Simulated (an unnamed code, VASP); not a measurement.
# Two plane-wave programs on Sc2Ga4S

```
Sc Ga S
1.0
     4.11715    0.00000    0.00000
    -2.05857    3.56555    0.00000
     0.00000    0.00000    9.43595
Sc Ga S
2 4 1
Direct
  0.33333 0.66667 0.13919
  0.66667 0.33333 0.86081
  0.00000 0.00000 0.63271
  0.33333 0.66667 0.69964
  0.00000 0.00000 0.36729
  0.66667 0.33333 0.30036
  0.00000 0.00000 0.00000
```

Alike in both runs: task single point; functional PBE; k mesh 6 × 6 × 2; occupations gaussian, width 0.1 eV; collinear spin.

|  | VASP | unnamed code |
| --- | --- | --- |
| version | VASP 6.6.1 | unnamed code |
| potentials or method | VASP PAW PBE potentials, release 64 (Sc_sv, Ga_d, S) | scalar-relativistic, plane waves, PAW |
| plane-wave cutoff (eV) | 520 | 420 |
| valence electrons in the cell | 80 | 80 |

```tsv
	VASP	unnamed code	unnamed code less VASP
gap on the k mesh at the Fermi level (eV)	none	none	-
pressure (GPa)	0.4	0.2	-0.16
traceless stress, the component that is largest in VASP (GPa)	0.56	0.60	+0.043
rms of the force components (eV/Å)	0.053	0.054	+0.0011
net moment per atom (μB)	0.00	0.00	0.000
```

Atom by atom the forces differ by 0.001 eV/Å (rms over components). A gap of «none» marks a metal or a gap that the smearing closes. The functional is the same, so the differences come from potentials, cutoffs and numerics. The unnamed code's warnings: seeded moment not kept.

How long it took:

- unnamed code: 24 s of wall time on 1 thread of an Intel Xeon Platinum 8488C (Sapphire Rapids), started by `dft run input.yaml --threads 1 --pin off --max-ram 2560MiB --backend cpu --events-out ev --progress --plain --runs-dir out`.

Each time is that of a single run on a shared host, so it is rough. A run may also have computed things that aren't shown. The unnamed code was a development build.
